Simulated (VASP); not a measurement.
Wanted: the native input for a VASP 6.6.1 run.

```
Task                   : single point
Functional             : PBEsol
Potentials or basis    : VASP PAW PBE potentials, release 64 (Ge_d)
Cutoff                 : 520 eV
k mesh                 : 10 × 6 × 6
Occupations            : gaussian, width 0.15 eV
Spin                   : no spin polarisation
Dipole correction      : no
Further INCAR settings : ALGO = Fast; EDIFF = 1e-06; NBANDS = 66
```

The structure of Ge lies in POSCAR:

```
Ge
1.0
   -3.9969482473      0.0000000000      0.0000000000
    0.0000000000      0.0000000000     -6.5963325278
    0.0000000000     -6.9229174395      0.0000000000
Ge
8
Direct
    0.0000000000      0.9370884642      0.3333333333
    0.5000000000      0.9370884642      0.8333333333
    0.5000000000      0.4370884642      0.1666666667
    1.0000000000      0.4370884642      0.6666666667
    0.0000000000      0.5629115358      0.3333333333
    0.5000000000      0.5629115358      0.8333333333
    0.5000000000      0.0629115358      0.1666666667
    1.0000000000      0.0629115358      0.6666666667
```

This isn't the form of Ge at room conditions, which is diamond.

The input as run:

INCAR

```
PREC = Accurate
ENCUT = 520
EDIFF = 1E-6
ISMEAR = 0
SIGMA = 0.15
LREAL = False
LASPH = True
NELM = 100
ALGO = Fast
ISIF = 2
LWAVE = False
LCHARG = False
GGA = PS
NBANDS = 66
```

KPOINTS

```
Automatic mesh
0
Gamma
  10 6 6
```

Potentials or basis: VASP PAW PBE potentials, release 64 (Ge_d).

Launch:

```bash
$ cat potpaw_PBE.64/Ge_d/POTCAR > POTCAR
$ mpirun -np 1 vasp_std > vasp.out
```

Results of the run:

* Pressure: -0.1 GPa
* Largest force: 0.005 eV/Å
* Band gap on the k mesh: zero (bands 56 and 57 overlap by 0.01 eV)

Caveat: semilocal functionals underestimate gaps, and a narrow one can read as zero; the PAW data sets were made with another functional, which shifts forces and pressure a little.

Run time: 23 min on 1 thread of Oxide Virtual Turin-like Processor (shared host), peak memory 0.76 GiB.
